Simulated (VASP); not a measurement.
# CuO3 (ReO3 type) (Pm-3m) in VASP: single point with PBE

Aim: the single point of CuO3 (ReO3 type) with PBE.

Everything below comes from runs of VASP 6.6.1. Logs are shortened: lines on timing, memory, paths and dates and some standing lists are left out, and cuts for length are marked.

### Step 1. The cell of the first run

The structure is cubic, space group Pm-3m (No. 221). Conventional cell: a = 3.656 Å, b = 3.656 Å, c = 3.656 Å, α = 90.00°, β = 90.00°, γ = 90.00°. Within 2.4 Å of Cu (site symmetry m-3m) lie 6 O at 1.83 Å. O (site symmetry 4/mmm) has 2 Cu at 1.83 Å within 2.4 Å.

### Step 2. Single point, PBE

INCAR

```
PREC = Accurate
ENCUT = 520
EDIFF = 1E-6
ISMEAR = -1
SIGMA = 0.06122561905347299
LREAL = F
LASPH = T
NELM = 60
ALGO = Normal
ISIF = 2
LWAVE = F
LCHARG = F
GGA = PE
NBANDS = 22
```

KPOINTS

```
Automatic mesh
0
Gamma
  29 29 29
```

POSCAR

```
CuO3
1.0
    3.6563809279      0.0000000000      0.0000000000
    0.0000000000      3.6563809279      0.0000000000
    0.0000000000      0.0000000000      3.6563809279
Cu O
1 3
Direct
    0.0000000000      0.0000000000      0.0000000000
    0.5000000000      0.0000000000      0.0000000000
    0.0000000000      0.5000000000      0.0000000000
    0.0000000000      0.0000000000      0.5000000000
```

Potentials or basis: VASP PAW PBE potentials, release 64 (Cu, O).

Started as:

```bash
cat potpaw_PBE.64/Cu/POTCAR potpaw_PBE.64/O/POTCAR > POTCAR
mpirun -np 1 vasp_std > vasp.out
```

OUTCAR:

```text
PREC = Accurate
   ENCUT = 520
   EDIFF = 1E-6
   ISMEAR = -1
   LREAL = F
   LASPH = T
   NELM = 60
   ISIF = 2
   GGA = PE

 ion  position               nearest neighbor table
   1  0.000  0.000  0.000-   2 1.83   3 1.83   4 1.83   4 1.83   3 1.83   2 1.83
   2  0.500  0.000  0.000-   1 1.83   1 1.83
   3  0.000  0.500  0.000-   1 1.83   1 1.83
   4  0.000  0.000  0.500-   1 1.83   1 1.83

  LATTYP: Found a simple cubic cell.
 ALAT       =     3.6563809279

  Lattice vectors:

 A1 = (   3.6563809279,   0.0000000000,   0.0000000000)
 A2 = (   0.0000000000,   3.6563809279,   0.0000000000)
 A3 = (   0.0000000000,   0.0000000000,   3.6563809279)

Analysis of symmetry for initial positions (statically):
=====================================================================
 Subroutine PRICEL returns:
 Original cell was already a primitive cell.

 Routine SETGRP: Setting up the symmetry group for a
 simple cubic supercell.

 Subroutine GETGRP returns: Found 48 space group operations
 (whereof 48 operations were pure point group operations)
 out of a pool of 48 trial point group operations.

The static configuration has the point symmetry O_h .

Analysis of symmetry for dynamics (positions and initial velocities):
=====================================================================
 Subroutine PRICEL returns:
 Original cell was already a primitive cell.

 Routine SETGRP: Setting up the symmetry group for a
 simple cubic supercell.

 Subroutine GETGRP returns: Found 48 space group operations
 (whereof 48 operations were pure point group operations)
 out of a pool of 48 trial point group operations.

The dynamic configuration has the point symmetry O_h .

 Subroutine INISYM returns: Found 48 space group operations
 (whereof 48 operations are pure point group operations),
 and found     1 'primitive' translations

----------------------------------------------------------------------------------------

                                     Primitive cell

  volume of cell :      48.8826

  direct lattice vectors                    reciprocal lattice vectors
     3.656380928  0.000000000  0.000000000     0.273494480  0.000000000  0.000000000
     0.000000000  3.656380928  0.000000000     0.000000000  0.273494480  0.000000000
     0.000000000  0.000000000  3.656380928     0.000000000  0.000000000  0.273494480

  length of vectors
     3.656380928  3.656380928  3.656380928     0.273494480  0.273494480  0.273494480

  position of ions in fractional coordinates (direct lattice)
     0.000000000  0.000000000  0.000000000
     0.500000000  0.000000000  0.000000000
     0.000000000  0.500000000  0.000000000
     0.000000000  0.000000000  0.500000000

  ion indices of the primitive-cell ions
   primitive index   ion index
                 1           1
                 2           2
                 3           3
                 4           4

----------------------------------------------------------------------------------------

 KPOINTS: Automatic mesh

Automatic generation of k-mesh.
 Grid dimensions read from file:
 generate k-points for:   29   29   29

 Generating k-lattice:

  Cartesian coordinates                     Fractional coordinates (reciprocal lattice)
     0.009430844  0.000000000  0.000000000     0.034482759  0.000000000  0.000000000
     0.000000000  0.009430844  0.000000000     0.000000000  0.034482759  0.000000000
     0.000000000  0.000000000  0.009430844     0.000000000  0.000000000  0.034482759

  Length of vectors
     0.009430844  0.009430844  0.009430844

  Shift w.r.t. Gamma in fractional coordinates (k-lattice)
     0.000000000  0.000000000  0.000000000

 Subroutine IBZKPT returns following result:
 ===========================================

 Found    680 irreducible k-points:

 Following reciprocal coordinates:
            Coordinates               Weight
  0.000000  0.000000  0.000000      1.000000
  0.034483  0.000000  0.000000      6.000000
  0.068966  0.000000  0.000000      6.000000
  0.103448  0.000000  0.000000      6.000000
  0.137931  0.000000  0.000000      6.000000
  0.172414  0.000000  0.000000      6.000000
[... 16 lines left out ...]
  0.275862  0.034483  0.000000     24.000000
  0.310345  0.034483  0.000000     24.000000
 [... further k-points ...]
   k-points           NKPTS =    680   k-points in BZ     NKDIM =    680   number of bands    NBANDS=     22
   number of dos      NEDOS =    301   number of ions     NIONS =      4
   total plane-waves  NPLWV =  21952
   dimension x,y,z NGX =    28 NGY =   28 NGZ =   28
   dimension x,y,z NGXF=    56 NGYF=   56 NGZF=   56
   ions per type =               1   3
   NGX,Y,Z   is equivalent  to a cutoff of  12.73, 12.73, 12.73 a.u.
   NGXF,Y,Z  is equivalent  to a cutoff of  25.46, 25.46, 25.46 a.u.
 SYSTEM =  unknown system
   PREC   = accura    normal or accurate (medium, high low for compatibility)
   ISTART =      0    job   : 0-new  1-cont  2-samecut
   ICHARG =      2    charge: 1-file 2-atom 10-const
   ISPIN  =      1    spin polarized calculation?
   LNONCOLLINEAR =      F non collinear calculations
   LSORBIT =      F    spin-orbit coupling
   LASPH  =      T    aspherical Exc in radial PAW
   ENCUT  =  520.0 eV  38.22 Ry    6.18 a.u.   6.80  6.80  6.80*2*pi/ulx,y,z
   NELM   =     60;   NELMIN=  2; NELMDL= -5     # of ELM steps
   EDIFF  = 0.1E-05   stopping-criterion for ELM
   LREAL  =      F    real-space projection
   EDIFFG = 0.1E-04   stopping-criterion for IOM
   NSW    =      0    number of steps for IOM
   IBRION =     -1    ionic relax: 0-MD 1-quasi-New 2-CG
   NFREE  =      0    steps in history (QN), initial steepest desc. (CG)
   ISIF   =      2    stress and relaxation
   ISYM   =      2    0-nonsym 1-usesym 2-fastsym
   POTIM  = 0.5000    time-step for ionic-motion
   TEBEG  =    0.0;   TEEND  =   0.0 temperature during run
   PSTRESS=    0.0 pullay stress
   NELECT =      29.0000    total number of electrons
   NUPDOWN=      -1.0000    fix difference up-down
   EMIN   =  10.00;   EMAX   =-10.00  energy-range for DOS
   EFERMI =   0.00;   METHOD = LEGACY
   ISMEAR =    -1;   SIGMA  =   0.06  broadening in eV -4-tet -1-fermi 0-gaus
   EFERMI_NEDOS =   21; number of points for ismear=-14 and -15
   IALGO  =     38    algorithm
   IMIX   =      4    mixing-type and parameters
     AMIX     =   0.40;   BMIX     =  1.00
     AMIX_MAG =   1.60;   BMIX_MAG =  1.00
  volume/ion in A,a.u.               =      12.22        82.47
  Fermi-wavevector in a.u.,A,eV,Ry     =   1.375591  2.599490 25.745641  1.892251
  Thomas-Fermi vector in A             =   2.500913
   LORBIT       =      0    0 simple, 1 ext, 2 COOP (PROOUT), +10 PAW based schemes
   GGA     = PE    functional components
   LHFCALC =     F    Hartree Fock is set to
   AEXX    =    0.0000 exact exchange contribution
   IVDW    =     0    specifies the selected vdW correction
   LEPSILON=     F    determine dielectric tensor
   LRPA    =     F    only Hartree local field effects (RPA)
 non-spin polarized calculation
  energy-cutoff  :      520.00
  volume of cell :       48.88
 maximum number of plane-waves:      1357
 NGX is ok and might be reduce to    28

 number of electron      29.0000018 magnetization

 Free energy of the ion-electron system (eV)
  ---------------------------------------------------
  ext. energy  EPLUGINS =         0.00000000
  ---------------------------------------------------
  free energy    TOTEN  =       -15.18212066 eV

  energy without entropy =      -15.08464407  energy(sigma->0) =      -15.13338236

 E-fermi :  -0.2467     XC(G=0):  -9.6742

 val. band max:       -0.2471716642   @ k =   0.4138   0.3103   0.2069
 cond. band min:      -0.2457807366   @ k =   0.3448   0.2414   0.0345
 fundamental gap:      0.0013909277
 Fermi energy:        -0.2466998018

 k-point     1 :       0.0000    0.0000    0.0000
  band No.  band energies     occupation
      1     -18.7007      2.00000
      2     -16.7165      2.00000
      3     -16.7165      2.00000
      4      -4.5431      2.00000
      5      -4.5431      2.00000
      6      -4.5431      2.00000
[... 14 lines left out ...]
     21      16.2252      0.00000
     22      18.7277      0.00000

 k-point     2 :       0.0345    0.0000    0.0000
  band No.  band energies     occupation
      1     -18.6951      2.00000
      2     -16.7188      2.00000
      3     -16.7161      2.00000
      4      -4.5941      2.00000
      5      -4.5423      2.00000
      6      -4.5423      2.00000
[... 14 lines left out ...]
     21      16.2451      0.00000
     22      18.7120      0.00000

 k-point     3 :       0.0690    0.0000    0.0000
  band No.  band energies     occupation
      1     -18.6787      2.00000
      2     -16.7264      2.00000
      3     -16.7150      2.00000
      4      -4.7329      2.00000
      5      -4.5399      2.00000
      6      -4.5399      2.00000
[... 14 lines left out ...]
     21      16.3042      0.00000
     22      18.6665      0.00000

 k-point     4 :       0.1034    0.0000    0.0000
  band No.  band energies     occupation
      1     -18.6516      2.00000
      2     -16.7391      2.00000
      3     -16.7133      2.00000
      4      -4.9296      2.00000
      5      -4.5360      2.00000
      6      -4.5360      2.00000
[... 14 lines left out ...]
     21      16.4011      0.00000
     22      18.5960      0.00000

 k-point     5 :       0.1379    0.0000    0.0000
  band No.  band energies     occupation
      1     -18.6146      2.00000
      2     -16.7569      2.00000
      3     -16.7111      2.00000
      4      -5.1575      2.00000
      5      -4.5307      2.00000
      6      -4.5307      2.00000
[... 417 lines left out ...]
 k-point    22 :       0.2414    0.0345    0.0000
  band No.  band energies     occupation
      1     -18.4493      2.00000
      2     -16.8399      2.00000
      3     -16.7044      2.00000
      4      -5.8656      2.00000
      5      -4.5487      2.00000
      6      -4.5068      2.00000
[... 14 lines left out ...]
     21      17.0442      0.00000
     22      18.1985      0.00000

 k-point    23 :       0.2759    0.0345    0.0000
  band No.  band energies     occupation
      1     -18.3851      2.00000
      2     -16.8761      2.00000
      3     -16.7014      2.00000
      4      -6.0788      2.00000
      5      -4.5361      2.00000
      6      -4.4973      2.00000
[... 14 lines left out ...]
     21      17.2480      0.00000
     22      18.0973      0.00000

 k-point    24 :       0.3103    0.0345    0.0000
  band No.  band energies     occupation
      1     -18.3188      2.00000
      2     -16.9150      2.00000
      3     -16.6984      2.00000
      4      -6.2702      2.00000
      5      -4.5227      2.00000
      6      -4.4874      2.00000
[... 14 lines left out ...]
     21      17.4394      0.00000
     22      18.0164      0.00000

 [... further k-points ...]

------------------------ aborting loop because EDIFF is reached ----------------------------------------

  FORCE on cell =-STRESS in cart. coord.  units (eV):
  Direction    XX          YY          ZZ          XY          YZ          ZX
  --------------------------------------------------------------------------------------
  -------------------------------------------------------------------------------------
  Total        2.6578515      2.6578515      2.6578515     -0.0000000      0.0000000      0.0000000
  in kB       87.1138067     87.1138067     87.1138067     -0.0000000      0.0000000      0.0000000
  external PRESSURE =      87.1138067 kB  Pullay stress =       0.0000000 kB

 VOLUME and BASIS-vectors are now :
 -----------------------------------------------------------------------------
  energy-cutoff  :      520.00
  volume of cell :       48.88
      direct lattice vectors                 reciprocal lattice vectors
     3.656380928  0.000000000  0.000000000     0.273494480  0.000000000  0.000000000
     0.000000000  3.656380928  0.000000000     0.000000000  0.273494480  0.000000000
     0.000000000  0.000000000  3.656380928     0.000000000  0.000000000  0.273494480

 POSITION                                       TOTAL-FORCE (eV/Angst)
 -----------------------------------------------------------------------------------
      0.00000      0.00000      0.00000         0.000000      0.000000      0.000000
      1.82819      0.00000      0.00000         0.000000      0.000000      0.000000
      0.00000      1.82819      0.00000         0.000000      0.000000      0.000000
      0.00000      0.00000      1.82819         0.000000      0.000000      0.000000
 -----------------------------------------------------------------------------------
    total drift:                               -0.000000      0.000000     -0.000000

  FREE ENERGIE OF THE ION-ELECTRON SYSTEM (eV)
  ---------------------------------------------------
  free  energy   TOTEN  =       -15.1821206574 eV

  energy  without entropy=      -15.0846440720  energy(sigma->0) =      -15.13338236
```

Wall time 25 min (1 thread of Intel Xeon 8259CL, shared host); peak memory 0.68 GiB.

What came out:

```
Free energy            : -15.1821 eV
Pressure               : 8.7 GPa
Band gap on the k mesh : zero (an odd number of electrons rules out a gap without spin polarisation)
```

Levels at points of the mesh, in eV from the Fermi level:
| k point | band 12 | band 13 | band 14 | band 15 | band 16 | band 17 | band 18 | band 19 |
| --- | --- | --- | --- | --- | --- | --- | --- | --- |
| (0.00, 0.00, 0.00) | -0.53 | -0.53 | -0.53 | -0.31 | -0.31 | -0.31 | 8.58 | 11.55 |

Caveat: the cell stands under pressure; an odd number of electrons without spin polarisation forces a metal; a magnetic or distorted state may lie lower; semilocal functionals often make such compounds metallic where correlation or magnetic order opens a gap, which also shifts bond lengths.
